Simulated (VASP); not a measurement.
# GaAs (P1) in VASP: further runs

The runs below take GaAs through single point, with r2SCAN.

Everything below comes from runs of VASP 6.6.1. Logs are shortened: lines on timing, memory, paths and dates and some standing lists are left out, and cuts for length are marked.

### 1 The cell of the first run

The typed cell holds 8 atoms: a = 8.132 Å, b = 8.132 Å, c = 4.066 Å, α = 60.00°, β = 60.00°, γ = 60.00°.

### 2 Single point, r2SCAN

File POSCAR:

```
GaAs
1.0
    0.0000000000      5.7501820000      5.7501820000
    5.7501820000      0.0000000000      5.7501820000
    2.8750910000      2.8750910000      0.0000000000
Ga As
4 4
Direct
    0.0115010000     -0.0032600000      0.0038850000
   -0.0020400000      0.4963040000     -0.0105720000
    0.4955400000      0.0020760000     -0.0053860000
    0.4963440000      0.5013200000      0.0022620000
    0.1257210000      0.1291080000      0.2362060000
    0.1208490000      0.6224790000      0.2471790000
    0.6092700000      0.1308570000      0.2461450000
    0.6252600000      0.6207970000      0.2518850000
```

File INCAR.step1:

```
SYSTEM = GaAs
PREC = Accurate
ENCUT = 550
ISMEAR = -1
SIGMA = 0.1
LREAL = .False.
LASPH = .True.
NELM = 120
NBANDS = 46
GGA = PE
ALGO = Normal
EDIFF = 1E-5
LWAVE = .True.
LCHARG = .False.
GGA_COMPAT = .False.
```

File INCAR.step2:

```
SYSTEM = GaAs
PREC = Accurate
ENCUT = 550
EDIFF = 1E-6
ISMEAR = -1
SIGMA = 0.1
LREAL = .False.
LASPH = .True.
NELM = 120
ALGO = Normal
ISIF = 2
LWAVE = .False.
LCHARG = .False.
METAGGA = R2SCAN
LMIXTAU = .True.
NBANDS = 46
ISTART = 1
GGA_COMPAT = .False.
```

File KPOINTS:

```
Automatic mesh
0
Gamma
  3 3 6
  0 0 0
```

Potentials or basis: VASP PAW PBE potentials, release 64 (Ga_d, As).

On the command line:

```
$ cat potpaw_PBE.64/Ga_d/POTCAR potpaw_PBE.64/As/POTCAR > POTCAR
$ cp INCAR.step1 INCAR
$ mpirun -np 1 vasp_std > vasp.out
$ cp INCAR.step2 INCAR
$ mpirun -np 1 vasp_std > vasp.out
```

OUTCAR:

```text
SYSTEM = GaAs
   PREC = Accurate
   ENCUT = 550
   EDIFF = 1E-6
   ISMEAR = -1
   LREAL = .False.
   LASPH = .True.
   NELM = 120
   ISIF = 2
   METAGGA = R2SCAN
   ISTART = 1

 ion  position               nearest neighbor table
   1  0.012  0.997  0.004-   5 2.41   6 2.49   5 2.55   7 2.67
   2  0.998  0.496  0.989-   5 2.44   6 2.46   8 2.48   6 2.51
   3  0.496  0.002  0.995-   7 2.45   5 2.46   7 2.49   8 2.53
   4  0.496  0.501  0.002-   7 2.46   8 2.48   8 2.49   6 2.49
   5  0.126  0.129  0.236-   1 2.41   2 2.44   3 2.46   1 2.55
   6  0.121  0.622  0.247-   2 2.46   1 2.49   4 2.49   2 2.51
   7  0.609  0.131  0.246-   3 2.45   4 2.46   3 2.49   1 2.67
   8  0.625  0.621  0.252-   2 2.48   4 2.48   4 2.49   3 2.53

  LATTYP: Found a base centered orthorhombic cell.
 ALAT       =     8.1319853705
 B/A-ratio  =     1.4142135624
 C/A-ratio  =     0.5000000000

  Lattice vectors:

 A1 = (  -2.8750910000,   2.8750910000,  -5.7501820000)
 A2 = (  -2.8750910000,   2.8750910000,   5.7501820000)
 A3 = (   2.8750910000,   2.8750910000,   0.0000000000)

Analysis of symmetry for initial positions (statically):
=====================================================================
 Subroutine PRICEL returns:
 Original cell was already a primitive cell.

 Routine SETGRP: Setting up the symmetry group for a
 base centered orthorhombic supercell.

 Subroutine GETGRP returns: Found  1 space group operations
 (whereof  1 operations were pure point group operations)
 out of a pool of  8 trial point group operations.

The static configuration has the point symmetry C_1 .

Analysis of symmetry for dynamics (positions and initial velocities):
=====================================================================
 Subroutine PRICEL returns:
 Original cell was already a primitive cell.

 Routine SETGRP: Setting up the symmetry group for a
 base centered orthorhombic supercell.

 Subroutine GETGRP returns: Found  1 space group operations
 (whereof  1 operations were pure point group operations)
 out of a pool of  8 trial point group operations.

The dynamic configuration has the point symmetry C_1 .

 Subroutine INISYM returns: Found  1 space group operations
 (whereof  1 operations are pure point group operations),
 and found     1 'primitive' translations

----------------------------------------------------------------------------------------

                                     Primitive cell

  volume of cell :     190.1274

  direct lattice vectors                    reciprocal lattice vectors
     0.000000000  5.750182000  5.750182000    -0.086953769  0.086953769  0.086953769
     5.750182000  0.000000000  5.750182000     0.086953769 -0.086953769  0.086953769
     2.875091000  2.875091000  0.000000000     0.173907539  0.173907539 -0.173907539

  length of vectors
     8.131985371  8.131985371  4.065992685     0.150608347  0.150608347  0.301216693

  position of ions in fractional coordinates (direct lattice)
     0.011501000  0.996740000  0.003885000
     0.997960000  0.496304000  0.989428000
     0.495540000  0.002076000  0.994614000
     0.496344000  0.501320000  0.002262000
     0.125721000  0.129108000  0.236206000
     0.120849000  0.622479000  0.247179000
     0.609270000  0.130857000  0.246145000
     0.625260000  0.620797000  0.251885000

  ion indices of the primitive-cell ions
   primitive index   ion index
                 1           1
                 2           2
                 3           3
                 4           4
                 5           5
                 6           6
                 7           7
                 8           8

----------------------------------------------------------------------------------------

 KPOINTS: Automatic mesh

Automatic generation of k-mesh.
 Grid dimensions read from file:
 generate k-points for:    3    3    6

 Generating k-lattice:

  Cartesian coordinates                     Fractional coordinates (reciprocal lattice)
    -0.028984590  0.028984590  0.028984590     0.333333333  0.000000000  0.000000000
     0.028984590 -0.028984590  0.028984590     0.000000000  0.333333333  0.000000000
     0.028984590  0.028984590 -0.028984590     0.000000000  0.000000000  0.166666667

  Length of vectors
     0.050202782  0.050202782  0.050202782

  Shift w.r.t. Gamma in fractional coordinates (k-lattice)
     0.000000000  0.000000000  0.000000000

 Subroutine IBZKPT returns following result:
 ===========================================

 Found     28 irreducible k-points:

 Following reciprocal coordinates:
            Coordinates               Weight
  0.000000  0.000000  0.000000      1.000000
  0.333333  0.000000  0.000000      2.000000
  0.000000 -0.333333  0.000000      2.000000
  0.333333  0.333333  0.000000      2.000000
 -0.333333  0.333333  0.000000      2.000000
  0.000000  0.000000  0.166667      2.000000
[... 16 lines left out ...]
  0.333333  0.333333  0.333333      2.000000
  0.000000  0.000000  0.500000      1.000000
 [... further k-points ...]
   k-points           NKPTS =     28   k-points in BZ     NKDIM =     28   number of bands    NBANDS=     46
   number of dos      NEDOS =    301   number of ions     NIONS =      8
   total plane-waves  NPLWV = 131072
   dimension x,y,z NGX =    64 NGY =   64 NGZ =   32
   dimension x,y,z NGXF=   128 NGYF=  128 NGZF=   64
   ions per type =               4   4
   NGX,Y,Z   is equivalent  to a cutoff of  13.08, 13.08, 13.08 a.u.
   NGXF,Y,Z  is equivalent  to a cutoff of  26.17, 26.17, 26.17 a.u.
 SYSTEM =  GaAs
   PREC   = accura    normal or accurate (medium, high low for compatibility)
   ISTART =      1    job   : 0-new  1-cont  2-samecut
   ICHARG =      0    charge: 1-file 2-atom 10-const
   ISPIN  =      1    spin polarized calculation?
   LNONCOLLINEAR =      F non collinear calculations
   LSORBIT =      F    spin-orbit coupling
   LASPH  =      T    aspherical Exc in radial PAW
   ENCUT  =  550.0 eV  40.42 Ry    6.36 a.u.  15.55 15.55  7.78*2*pi/ulx,y,z
   NELM   =    120;   NELMIN=  2; NELMDL=  0     # of ELM steps
   EDIFF  = 0.1E-05   stopping-criterion for ELM
   LREAL  =      F    real-space projection
   EDIFFG = 0.1E-04   stopping-criterion for IOM
   NSW    =      0    number of steps for IOM
   IBRION =     -1    ionic relax: 0-MD 1-quasi-New 2-CG
   NFREE  =      0    steps in history (QN), initial steepest desc. (CG)
   ISIF   =      2    stress and relaxation
   ISYM   =      2    0-nonsym 1-usesym 2-fastsym
   POTIM  = 0.5000    time-step for ionic-motion
   TEBEG  =    0.0;   TEEND  =   0.0 temperature during run
   PSTRESS=    0.0 pullay stress
   NELECT =      72.0000    total number of electrons
   NUPDOWN=      -1.0000    fix difference up-down
   EMIN   =  10.00;   EMAX   =-10.00  energy-range for DOS
   EFERMI =   0.00;   METHOD = LEGACY
   ISMEAR =    -1;   SIGMA  =   0.10  broadening in eV -4-tet -1-fermi 0-gaus
   EFERMI_NEDOS =   21; number of points for ismear=-14 and -15
   IALGO  =     38    algorithm
   IMIX   =      4    mixing-type and parameters
     AMIX     =   0.40;   BMIX     =  1.00
     AMIX_MAG =   1.60;   BMIX_MAG =  1.00
  volume/ion in A,a.u.               =      23.77       160.38
  Fermi-wavevector in a.u.,A,eV,Ry     =   1.184415  2.238221 19.086797  1.402840
  Thomas-Fermi vector in A             =   2.320630
   LORBIT       =      0    0 simple, 1 ext, 2 COOP (PROOUT), +10 PAW based schemes
   METAGGA = R2SCAN    functional components
   LHFCALC =     F    Hartree Fock is set to
   AEXX    =    0.0000 exact exchange contribution
   IVDW    =     0    specifies the selected vdW correction
   LEPSILON=     F    determine dielectric tensor
   LRPA    =     F    only Hartree local field effects (RPA)
 non-spin polarized calculation
  energy-cutoff  :      550.00
  volume of cell :      190.13
 maximum number of plane-waves:      5588
 NGX is ok and might be reduce to    64
   NGX = 31   NGY = 31   NGZ = 15

 number of electron      72.0000009 magnetization

 Free energy of the ion-electron system (eV)
  ---------------------------------------------------
  ext. energy  EPLUGINS =         0.00000000
  ---------------------------------------------------
  free energy    TOTEN  =      -107.91319152 eV

  energy without entropy =     -107.90959961  energy(sigma->0) =     -107.91139556

 E-fermi :   3.6085     XC(G=0): -10.0102

 val. band max:        3.3679887615   @ k =   0.0000   0.0000   0.0000
 cond. band min:       3.8018836586   @ k =   0.0000   0.0000   0.0000
 fundamental gap:      0.4338948971
 Fermi energy:         3.6084966614

 k-point     1 :       0.0000    0.0000    0.0000
  band No.  band energies     occupation
      1     -12.1033      2.00000
      2     -12.0718      2.00000
      3     -12.0152      2.00000
      4     -12.0117      2.00000
      5     -11.9891      2.00000
      6     -11.9677      2.00000
[... 38 lines left out ...]
     45       8.0226      0.00000
     46       8.0900      0.00000

 k-point     2 :       0.3333    0.0000    0.0000
  band No.  band energies     occupation
      1     -12.1003      2.00000
      2     -12.0670      2.00000
      3     -12.0142      2.00000
      4     -12.0040      2.00000
      5     -11.9901      2.00000
      6     -11.9685      2.00000
[... 38 lines left out ...]
     45       8.1174      0.00000
     46       8.1368      0.00000

 k-point     3 :       0.0000   -0.3333    0.0000
  band No.  band energies     occupation
      1     -12.0953      2.00000
      2     -12.0724      2.00000
      3     -12.0167      2.00000
      4     -12.0117      2.00000
      5     -11.9833      2.00000
      6     -11.9657      2.00000
[... 1018 lines left out ...]
     45       9.1243      0.00000
     46       9.3475      0.00000

 k-point    24 :       0.0000    0.0000    0.5000
  band No.  band energies     occupation
      1     -12.1034      2.00000
      2     -12.0970      2.00000
      3     -12.0488      2.00000
      4     -12.0029      2.00000
      5     -11.9891      2.00000
      6     -11.9682      2.00000
[... 38 lines left out ...]
     45       8.2571      0.00000
     46       8.4593      0.00000

 [... further k-points ...]

------------------------ aborting loop because EDIFF is reached ----------------------------------------

  FORCE on cell =-STRESS in cart. coord.  units (eV):
  Direction    XX          YY          ZZ          XY          YZ          ZX
  --------------------------------------------------------------------------------------
  -------------------------------------------------------------------------------------
  Total       -2.9251217     -3.0824019     -2.9928857      0.2485404      0.1420840      0.5804134
  in kB      -24.6495928    -25.9749713    -25.2206310      2.0944151      1.1973223      4.8910625
  external PRESSURE =     -25.2817317 kB  Pullay stress =       0.0000000 kB

 VOLUME and BASIS-vectors are now :
 -----------------------------------------------------------------------------
  energy-cutoff  :      550.00
  volume of cell :      190.13
      direct lattice vectors                 reciprocal lattice vectors
     0.000000000  5.750182000  5.750182000    -0.086953769  0.086953769  0.086953769
     5.750182000  0.000000000  5.750182000     0.086953769 -0.086953769  0.086953769
     2.875091000  2.875091000  0.000000000     0.173907539  0.173907539 -0.173907539

 POSITION                                       TOTAL-FORCE (eV/Angst)
 -----------------------------------------------------------------------------------
      5.74261      0.07730      5.79757        -0.032342     -0.987287     -0.678288
      5.69853      8.58315      8.59229         0.297405     -0.054867      0.233663
      2.87154      5.70905      2.86138        -0.350537      0.024194     -0.004373
      2.88918      2.86057      5.73675        -0.035159     -0.060123     -0.084843
      1.42151      1.40203      1.46531         0.323013      0.582194     -0.345251
      4.29003      1.40557      4.27427        -0.048804     -0.105299      0.231056
      1.46014      4.21110      4.25586        -0.395746      0.855288      0.561222
      4.29389      4.31955      7.16505         0.242170     -0.254099      0.086814
 -----------------------------------------------------------------------------------
    total drift:                               -0.009436     -0.002803     -0.003529

  FREE ENERGIE OF THE ION-ELECTRON SYSTEM (eV)
  ---------------------------------------------------
  free  energy   TOTEN  =      -107.9131915211 eV

  energy  without entropy=     -107.9095996052  energy(sigma->0) =     -107.91139556
```

It took 15 min on 1 thread of Intel Xeon Platinum 8488C (Sapphire Rapids), shared host; peak memory 0.5 GiB.

Results:

```yaml
Free_energy: -107.9132 eV
Pressure: -2.5 GPa
Largest_force: 1.198 eV/Å
Band_gap_on_the_k_mesh: 0.43 eV
```

Forces on the atoms (eV/Å):
```
Ga  -0.032 -0.987 -0.678
Ga   0.297 -0.055  0.234
Ga  -0.351  0.024 -0.004
Ga  -0.035 -0.060 -0.085
As   0.323  0.582 -0.345
As  -0.049 -0.105  0.231
As  -0.396  0.855  0.561
As   0.242 -0.254  0.087
```

Stress tensor (GPa, compression positive):
```
-2.46  0.21  0.49
 0.21 -2.60  0.12
 0.49  0.12 -2.52
```

Levels at points of the mesh, in eV from the valence-band top:
```csv
k point,band 34,band 35,band 36,band 37,band 38,band 39
"(0.00, 0.00, 0.00)",-0.26,-0.15,0.00,0.43,0.96,1.09
"(0.00, 0.00, 0.50)",-1.36,-1.26,-0.97,1.00,1.10,1.57
```

Caveat: semilocal functionals underestimate gaps, and a narrow one can read as zero; the PAW data sets were made with another functional, which shifts forces and pressure a little.

### 3 Single point, r2SCAN

POSCAR is that of step 2.

File INCAR.step1:

```
ALGO     = Normal         # electronic algorithm
EDIFF    = 1E-5           # SCF threshold, eV
ENCUT    = 550            # plane-wave cutoff, eV
GGA      = PE             # functional
GGA_COMPAT= F            
ISMEAR   = -1             # smearing method
LASPH    = T              # aspherical terms in the spheres
LCHARG   = F              # write CHGCAR
LREAL    = F              # projectors in reciprocal space
LWAVE    = T              # write WAVECAR
NBANDS   = 46             # bands
NELM     = 120            # most SCF steps
PREC     = Accurate       # precision mode
SIGMA    = 0.1            # smearing width, eV
```

File INCAR.step2:

```
ALGO     = Normal         # electronic algorithm
EDIFF    = 1E-6           # SCF threshold, eV
ENCUT    = 550            # plane-wave cutoff, eV
GGA_COMPAT= F            
ISIF     = 2              # what is computed and relaxed
ISMEAR   = -1             # smearing method
ISTART   = 1            
LASPH    = T              # aspherical terms in the spheres
LCHARG   = F              # write CHGCAR
LMIXTAU  = T            
LREAL    = F              # projectors in reciprocal space
LWAVE    = F              # write WAVECAR
METAGGA  = R2SCAN         # meta-GGA
NBANDS   = 46             # bands
NELM     = 120            # most SCF steps
PREC     = Accurate       # precision mode
SIGMA    = 0.1            # smearing width, eV
```

File KPOINTS:

```
k-points
0
Gamma
  3 3 6
```

Potentials or basis: VASP PAW PBE potentials, release 64 (Ga_d, As).

On the command line:

```
$ cat potpaw_PBE.64/Ga_d/POTCAR potpaw_PBE.64/As/POTCAR > POTCAR
$ cp INCAR.step1 INCAR
$ mpirun -np 1 vasp_std > vasp.out
$ cp INCAR.step2 INCAR
$ mpirun -np 1 vasp_std > vasp.out
```

Run time: 13 min. Hardware: 1 thread of Intel Xeon Platinum 8488C (Sapphire Rapids), shared host; peak memory 0.5 GiB.

The run converged. Its results:

* Free energy: -107.9132 eV
* Pressure: -2.5 GPa
* Largest force: 1.198 eV/Å
* Band gap on the k mesh: 0.43 eV

Forces on the atoms (eV/Å):
```
Ga  -0.032 -0.987 -0.678
Ga   0.297 -0.055  0.234
Ga  -0.351  0.024 -0.004
Ga  -0.035 -0.060 -0.085
As   0.323  0.582 -0.345
As  -0.049 -0.105  0.231
As  -0.396  0.855  0.561
As   0.242 -0.254  0.087
```

Stress tensor (GPa, compression positive):
```
-2.46  0.21  0.49
 0.21 -2.60  0.12
 0.49  0.12 -2.52
```

Levels at points of the mesh, in eV from the valence-band top:
```tsv
k point	band 32	band 33	band 34	band 35	band 36	band 37	band 38	band 39	band 40	band 41
(0.00, 0.00, 0.00)	-1.23	-1.17	-0.26	-0.15	0.00	0.43	0.96	1.09	1.66	1.85
(0.00, 0.00, 0.50)	-2.65	-1.38	-1.36	-1.26	-0.97	1.00	1.10	1.57	1.70	1.77
```

Caveat: semilocal functionals underestimate gaps, and a narrow one can read as zero; the PAW data sets were made with another functional, which shifts forces and pressure a little.
